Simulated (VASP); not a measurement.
# Te35Mo18 (a cell with a defect) in VASP: notebook

The runs below take Te35Mo18 (a cell with a defect) through single point, with PBE.

All numbers are computed with VASP 6.6.1; they aren't measurements. Logs are shortened: lines on timing, memory, paths and dates and some standing lists are left out, and cuts for length are marked.

### 1 The cell of the first run

The cell holds a defect, 53 atoms: a = 10.419 Å, b = 10.419 Å, c = 13.773 Å, α = 90.00°, β = 90.00°, γ = 120.00°.

### 2 Single point, PBE

Contents of INCAR:

```
SYSTEM = Te35Mo18
PREC     = Accurate       ! precision mode
ENCUT    = 400            ! plane-wave cutoff, eV
EDIFF    = 1E-6           ! SCF threshold, eV
ISMEAR   = -1             ! smearing method
SIGMA    = 0.01           ! smearing width, eV
LREAL    = Auto         
LASPH    = .TRUE.         ! aspherical terms in the spheres
NELM     = 120            ! most SCF steps
ALGO     = Normal         ! electronic algorithm
ISIF     = 2              ! what is computed and relaxed
LWAVE    = .FALSE.        ! write WAVECAR
LCHARG   = .FALSE.        ! write CHGCAR
GGA      = PE             ! functional
NELECT   = 460.0        
NBANDS   = 263            ! bands
GGA_COMPAT= .FALSE.
```

Contents of KPOINTS:

```
Automatic mesh
0
G
  1 1 1
  0 0 0
```

Contents of POSCAR:

```
Te35Mo18
1.0
   10.4191193500      0.0000000000      0.0000000000
   -5.2095596700      9.0232220400      0.0000000000
    0.0000000000      0.0000000000     13.7729284500
Te Mo
35 18
Direct
    0.1134115418      0.2240965579      0.6109129972
    0.2223125161      0.1112304447      0.1178920667
    0.2217763919      0.1102075285      0.3796797478
    0.1081573871      0.2202421697      0.8902999129
    0.1133447095      0.5557673277      0.6109279541
    0.2240360304      0.4452829579      0.1173483189
    0.2233026661      0.4449111395      0.3804409512
    0.1080516575      0.5543059871      0.8902970813
    0.1110976160      0.8887807442      0.6353892734
    0.2222982197      0.7775904182      0.1178850965
    0.2217625920      0.7780893531      0.3796845398
    0.1110701672      0.8887728756      0.8665062077
    0.4440342625      0.2240193127      0.6108344373
    0.5566476006      0.1115781032      0.1187955783
    0.5555162802      0.1110152222      0.3801542293
    0.4455724325      0.2203154252      0.8902029111
    0.5546073516      0.4452758651      0.1173605894
    0.5549733157      0.4449126911      0.3804354331
    0.4444339767      0.5554415017      0.8394882789
    0.4439517526      0.8864195034      0.6108051044
    0.5545952373      0.7758285199      0.1173637840
    0.5549745180      0.7765675020      0.3804488653
    0.4455867449      0.8917245929      0.8901697300
    0.7777499392      0.2220843055      0.6337032848
    0.8882915645      0.1115788790      0.1187944166
    0.8888823579      0.1110223150      0.3801405793
    0.7777222153      0.2221110143      0.8652473614
    0.7758917545      0.5558586476      0.6108574535
    0.8882782016      0.4432168445      0.1187842517
    0.8888631717      0.4443614467      0.3801304871
    0.7794820179      0.5542616571      0.8902215709
    0.7759551839      0.8865468415      0.6108335660
    0.8886460165      0.7775785600      0.1178699218
    0.8896914026      0.7781079717      0.3796776422
    0.7794951194      0.8916883530      0.8901822909
    0.1118532753      0.2229700201      0.2485665276
    0.2387170836      0.1440461062      0.7511020650
    0.1118437023      0.5554031562      0.2485634056
    0.1843987617      0.4254341723      0.7521201491
    0.1110831370      0.8888074531      0.2475972348
    0.2386807340      0.7611334365      0.7510813722
    0.4444830556      0.2229691335      0.2485818475
    0.5268427287      0.0966364339      0.7490567483
    0.4444124454      0.5554539141      0.2488740149
    0.5744124624      0.4254611028      0.7519619402
    0.4444819435      0.8880179347      0.2485793063
    0.5743904217      0.8154021886      0.7519650623
    0.7777475112      0.2221268623      0.2497002008
    0.9031963977      0.0966433050      0.7491097509
    0.7769131565      0.5553981691      0.2485695771
    0.9031867961      0.4729818219      0.7491295724
    0.7769070588      0.8880250275      0.2485705936
    0.8558390068      0.7611358747      0.7510678675
```

Potentials or basis: VASP PAW PBE potentials, release 64 (Te, Mo_sv).

Launch:

```bash
$ cat potpaw_PBE.64/Te/POTCAR potpaw_PBE.64/Mo_sv/POTCAR > POTCAR
$ mpirun -np 1 vasp_gam > vasp.out
```

OUTCAR:

```text
SYSTEM = Te35Mo18
   PREC = Accurate
   ENCUT = 400
   EDIFF = 1E-6
   ISMEAR = -1
   LREAL = Auto
   LASPH = .TRUE.
   NELM = 120
   ISIF = 2
   GGA = PE
   NELECT = 460.0

 ion  position               nearest neighbor table
   1  0.113  0.224  0.611-  39 2.68  37 2.69  49 2.70  13 3.45   5 3.46   9 3.50  24 3.50  32 3.52

   2  0.222  0.111  0.118-  40 2.69  42 2.69  36 2.69  17 3.47   6 3.47  10 3.48  33 3.48  14 3.48
                            25 3.48   3 3.61
   3  0.222  0.110  0.380-  42 2.70  36 2.70  40 2.70  34 3.46  11 3.46  26 3.47  15 3.47   7 3.48
                            18 3.48   2 3.61
   4  0.108  0.220  0.890-  39 2.67  37 2.69  49 2.69  35 3.42  27 3.47   8 3.48  12 3.48  16 3.52
                            19 3.57
   5  0.113  0.556  0.611-  39 2.68  41 2.69  51 2.70  20 3.44   1 3.46   9 3.50  24 3.50  28 3.52
[... 83 lines left out ...]
  47  0.574  0.815  0.752-  19 2.64  23 2.67  35 2.67  20 2.68  32 2.68  43 3.21  49 3.21  41 3.25
                            53 3.25
  48  0.778  0.222  0.250-  25 2.69  14 2.69  29 2.69  30 2.69  26 2.69  15 2.69  52 3.48  36 3.48
                            42 3.48  38 3.48  46 3.48  50 3.48
  49  0.903  0.097  0.749-  35 2.69   4 2.69  32 2.70   1 2.70  24 2.77  27 2.77  39 3.21  47 3.21
                            37 3.28  53 3.28
  50  0.777  0.555  0.249-  33 2.69  29 2.70  17 2.70  34 2.70  18 2.70  30 2.71  42 3.46  44 3.46
                            52 3.47  48 3.48  40 3.48  38 3.49
  51  0.903  0.473  0.749-   8 2.69  31 2.69   5 2.70  28 2.70  24 2.77  27 2.77  39 3.21  45 3.21
                            41 3.28  53 3.28
  52  0.777  0.888  0.249-  33 2.69  25 2.70  21 2.70  34 2.70  22 2.70  26 2.71  46 3.46  44 3.46
                            50 3.47  48 3.48  40 3.48  36 3.49
  53  0.856  0.761  0.751-  28 2.69  32 2.69  35 2.69  31 2.69  12 2.80   9 2.80  45 3.25  47 3.25
                            51 3.28  49 3.28

  LATTYP: Found a hexagonal cell.
 ALAT       =    10.4191193500
 C/A-ratio  =     1.3218898822

  Lattice vectors:

 A1 = (  10.4191193500,   0.0000000000,   0.0000000000)
 A2 = (  -5.2095596700,   9.0232220400,   0.0000000000)
 A3 = (   0.0000000000,   0.0000000000,  13.7729284500)

Analysis of symmetry for initial positions (statically):
=====================================================================
 Subroutine PRICEL returns:
 Original cell was already a primitive cell.

 Routine SETGRP: Setting up the symmetry group for a
 hexagonal supercell.

 Subroutine GETGRP returns: Found  1 space group operations
 (whereof  1 operations were pure point group operations)
 out of a pool of 24 trial point group operations.

The static configuration has the point symmetry C_1 .

Analysis of symmetry for dynamics (positions and initial velocities):
=====================================================================
 Subroutine PRICEL returns:
 Original cell was already a primitive cell.

 Routine SETGRP: Setting up the symmetry group for a
 hexagonal supercell.

 Subroutine GETGRP returns: Found  1 space group operations
 (whereof  1 operations were pure point group operations)
 out of a pool of 24 trial point group operations.

The dynamic configuration has the point symmetry C_1 .

 Subroutine INISYM returns: Found  1 space group operations
 (whereof  1 operations are pure point group operations),
 and found     1 'primitive' translations

----------------------------------------------------------------------------------------

                                     Primitive cell

  volume of cell :    1294.8485

  direct lattice vectors                    reciprocal lattice vectors
    10.419119350  0.000000000  0.000000000     0.095977401  0.055412578  0.000000000
    -5.209559670  9.023222040  0.000000000     0.000000000  0.110825157  0.000000000
     0.000000000  0.000000000 13.772928450     0.000000000  0.000000000  0.072606200

  length of vectors
    10.419119350 10.419119346 13.772928450     0.110825157  0.110825157  0.072606200

  position of ions in fractional coordinates (direct lattice)
     0.113411542  0.224096558  0.610912997
     0.222312516  0.111230445  0.117892067
     0.221776392  0.110207528  0.379679748
     0.108157387  0.220242170  0.890299913
     0.113344709  0.555767328  0.610927954
     0.224036030  0.445282958  0.117348319
[... 45 lines left out ...]
     0.776907059  0.888025027  0.248570594
     0.855839007  0.761135875  0.751067867

  ion indices of the primitive-cell ions
   primitive index   ion index
                 1           1
                 2           2
                 3           3
                 4           4
                 5           5
                 6           6
[... 45 lines left out ...]
                52          52
                53          53

----------------------------------------------------------------------------------------

 KPOINTS: Automatic mesh

Automatic generation of k-mesh.
 Grid dimensions read from file:
 generate k-points for:    1    1    1

 Generating k-lattice:

  Cartesian coordinates                     Fractional coordinates (reciprocal lattice)
     0.095977401  0.055412578  0.000000000     1.000000000 -0.000000000  0.000000000
     0.000000000  0.110825157  0.000000000     0.000000000  1.000000000  0.000000000
     0.000000000  0.000000000  0.072606200     0.000000000  0.000000000  1.000000000

  Length of vectors
     0.110825157  0.110825157  0.072606200

  Shift w.r.t. Gamma in fractional coordinates (k-lattice)
     0.000000000  0.000000000  0.000000000

 Subroutine IBZKPT returns following result:
 ===========================================

 Found      1 irreducible k-points:

 Following reciprocal coordinates:
            Coordinates               Weight
  0.000000  0.000000  0.000000      1.000000
   k-points           NKPTS =      1   k-points in BZ     NKDIM =      1   number of bands    NBANDS=    263
   number of dos      NEDOS =    301   number of ions     NIONS =     53
   total plane-waves  NPLWV = 441000
   dimension x,y,z NGX =    70 NGY =   70 NGZ =   90
   dimension x,y,z NGXF=   140 NGYF=  140 NGZF=  180
   ions per type =              35  18
   NGX,Y,Z   is equivalent  to a cutoff of  11.17, 11.17, 10.86 a.u.
   NGXF,Y,Z  is equivalent  to a cutoff of  22.34, 22.34, 21.73 a.u.
 SYSTEM =  Te35Mo18
   PREC   = accura    normal or accurate (medium, high low for compatibility)
   ISTART =      0    job   : 0-new  1-cont  2-samecut
   ICHARG =      2    charge: 1-file 2-atom 10-const
   ISPIN  =      1    spin polarized calculation?
   LNONCOLLINEAR =      F non collinear calculations
   LSORBIT =      F    spin-orbit coupling
   LASPH  =      T    aspherical Exc in radial PAW
   ENCUT  =  400.0 eV  29.40 Ry    5.42 a.u.  16.99 16.99 22.46*2*pi/ulx,y,z
   NELM   =    120;   NELMIN=  2; NELMDL= -5     # of ELM steps
   EDIFF  = 0.1E-05   stopping-criterion for ELM
   LREAL  =      T    real-space projection
   EDIFFG = 0.1E-04   stopping-criterion for IOM
   NSW    =      0    number of steps for IOM
   IBRION =     -1    ionic relax: 0-MD 1-quasi-New 2-CG
   NFREE  =      0    steps in history (QN), initial steepest desc. (CG)
   ISIF   =      2    stress and relaxation
   ISYM   =      2    0-nonsym 1-usesym 2-fastsym
   POTIM  = 0.5000    time-step for ionic-motion
   TEBEG  =    0.0;   TEEND  =   0.0 temperature during run
   PSTRESS=    0.0 pullay stress
   NELECT =     460.0000    total number of electrons
   NUPDOWN=      -1.0000    fix difference up-down
   EMIN   =  10.00;   EMAX   =-10.00  energy-range for DOS
   EFERMI =   0.00;   METHOD = LEGACY
   ISMEAR =    -1;   SIGMA  =   0.01  broadening in eV -4-tet -1-fermi 0-gaus
   EFERMI_NEDOS =   21; number of points for ismear=-14 and -15
   IALGO  =     38    algorithm
   IMIX   =      4    mixing-type and parameters
     AMIX     =   0.40;   BMIX     =  1.00
     AMIX_MAG =   1.60;   BMIX_MAG =  1.00
  volume/ion in A,a.u.               =      24.43       164.87
  Fermi-wavevector in a.u.,A,eV,Ry     =   1.159456  2.191055 18.290848  1.344339
  Thomas-Fermi vector in A             =   2.296049
   LORBIT       =      0    0 simple, 1 ext, 2 COOP (PROOUT), +10 PAW based schemes
   GGA     = PE    functional components
   LHFCALC =     F    Hartree Fock is set to
   AEXX    =    0.0000 exact exchange contribution
   IVDW    =     0    specifies the selected vdW correction
   LEPSILON=     F    determine dielectric tensor
   LRPA    =     F    only Hartree local field effects (RPA)
 non-spin polarized calculation
  energy-cutoff  :      400.00
  volume of cell :     1294.85
 maximum number of plane-waves:     11711
 NGX is ok and might be reduce to    70
   NGX = 33   NGY = 33   NGZ = 45

 number of electron     460.0000009 magnetization

 Free energy of the ion-electron system (eV)
  ---------------------------------------------------
  ext. energy  EPLUGINS =         0.00000000
  ---------------------------------------------------
  free energy    TOTEN  =      -335.09415355 eV

  energy without entropy =     -335.09415182  energy(sigma->0) =     -335.09415268

 E-fermi :   8.6119     XC(G=0): -10.5100

 val. band max:        8.4780180436   @ k =   0.0000   0.0000   0.0000
 cond. band min:       8.7387902465   @ k =   0.0000   0.0000   0.0000
 fundamental gap:      0.2607722028
 Fermi energy:         8.6118605733

 k-point     1 :       0.0000    0.0000    0.0000
  band No.  band energies     occupation
      1     -52.3899      2.00000
      2     -52.3888      2.00000
      3     -52.3887      2.00000
      4     -52.2397      2.00000
      5     -52.2368      2.00000
      6     -52.2365      2.00000
[... 234 lines left out ...]
    241       9.6480      0.00000
    242       9.6744      0.00000
 [bands above 242 left out]

------------------------ aborting loop because EDIFF is reached ----------------------------------------

  FORCE on cell =-STRESS in cart. coord.  units (eV):
  Direction    XX          YY          ZZ          XY          YZ          ZX
  --------------------------------------------------------------------------------------
  -------------------------------------------------------------------------------------
  Total       11.3195041     11.3103351      7.4150337      0.0020531     -0.0049625      0.0031681
  in kB       14.0061585     13.9948132      9.1749723      0.0025404     -0.0061403      0.0039201
  external PRESSURE =      12.3919813 kB  Pullay stress =       0.0000000 kB

 VOLUME and BASIS-vectors are now :
 -----------------------------------------------------------------------------
  energy-cutoff  :      400.00
  volume of cell :     1294.85
      direct lattice vectors                 reciprocal lattice vectors
    10.419119350  0.000000000  0.000000000     0.095977401  0.055412578  0.000000000
    -5.209559670  9.023222040  0.000000000     0.000000000  0.110825157  0.000000000
     0.000000000  0.000000000 13.772928450     0.000000000  0.000000000  0.072606200

 POSITION                                       TOTAL-FORCE (eV/Angst)
 -----------------------------------------------------------------------------------
      0.01420      2.02207      8.41406        -0.005856      0.010331      0.009330
      1.73684      1.00366      1.62372         0.003564      0.007545     -0.042531
      1.73658      0.99443      5.22930        -0.001300     -0.000148     -0.007702
     -0.02046      1.98729     12.26204        -0.036476     -0.001492     -0.023641
     -1.71435      5.01481      8.41427         0.009436     -0.018800      0.004503
      0.01453      4.01789      1.61623         0.009811      0.001567     -0.037243
[... 45 lines left out ...]
      3.46847      8.01285      3.42355         0.003715     -0.003304     -0.020946
      4.95191      6.86790     10.34440        -0.004465     -0.000384     -0.001732
 -----------------------------------------------------------------------------------
    total drift:                                0.001018     -0.004745      0.031337

  FREE ENERGIE OF THE ION-ELECTRON SYSTEM (eV)
  ---------------------------------------------------
  free  energy   TOTEN  =      -335.0941535452 eV

  energy  without entropy=     -335.0941518195  energy(sigma->0) =     -335.09415268
```

It took 19 min on 1 thread of Oxide Virtual Turin-like, shared host; peak memory 0.8 GiB.

What came out:

- Free energy: -335.0942 eV
- Largest force: 0.756 eV/Å

Forces in eV/Å, atoms in the order of the input:
```
Te  -0.006  0.010  0.009
Te   0.004  0.008 -0.043
Te  -0.001  0.000 -0.008
Te  -0.036 -0.001 -0.024
Te   0.009 -0.019  0.005
Te   0.010  0.002 -0.037
Te   0.004 -0.001 -0.013
Te  -0.017 -0.025 -0.025
Te  -0.002  0.001 -0.019
Te   0.009 -0.005 -0.043
Te   0.000 -0.001 -0.011
Te  -0.004  0.001  0.018
Te   0.006  0.011  0.010
Te   0.000  0.010 -0.037
Te  -0.003  0.003  0.000
Te   0.033  0.002 -0.022
Te  -0.001  0.002 -0.038
Te   0.004 -0.001 -0.001
Te  -0.010  0.008  0.755
Te   0.021  0.001  0.011
Te   0.003 -0.009 -0.039
Te   0.003 -0.003 -0.016
Te   0.010  0.032 -0.016
Te   0.006 -0.001 -0.061
Te  -0.008  0.004 -0.030
Te   0.000 -0.002  0.001
Te   0.006 -0.006  0.011
Te  -0.004 -0.015  0.007
Te  -0.011 -0.005 -0.036
Te  -0.004  0.002  0.004
Te   0.015 -0.025 -0.021
Te  -0.016 -0.004  0.013
Te  -0.006 -0.008 -0.041
Te   0.000  0.001 -0.009
Te  -0.011  0.028 -0.016
Mo   0.004  0.000 -0.022
Mo   0.001  0.001 -0.008
Mo   0.001  0.003 -0.021
Mo   0.155  0.089  0.008
Mo   0.000 -0.001 -0.032
Mo   0.004 -0.002 -0.001
Mo  -0.003 -0.001 -0.023
Mo   0.028  0.019 -0.022
Mo  -0.001  0.001 -0.017
Mo  -0.157  0.089  0.015
Mo  -0.004 -0.002 -0.021
Mo   0.002 -0.180  0.005
Mo  -0.001  0.000 -0.009
Mo  -0.028  0.023 -0.020
Mo  -0.002  0.005 -0.022
Mo  -0.004 -0.034 -0.026
Mo   0.004 -0.003 -0.021
Mo  -0.004  0.000 -0.002
```

Caveat: the k points lie up to 0.70 Å⁻¹ apart; the cell carries a net charge on a neutralising background, which shifts energy and pressure; the cell is charged against a uniform background, so pressure and absolute levels hang on convention; spin-orbit coupling is left out, which moves the levels of the heavy elements.

[end of part 1 of 2]
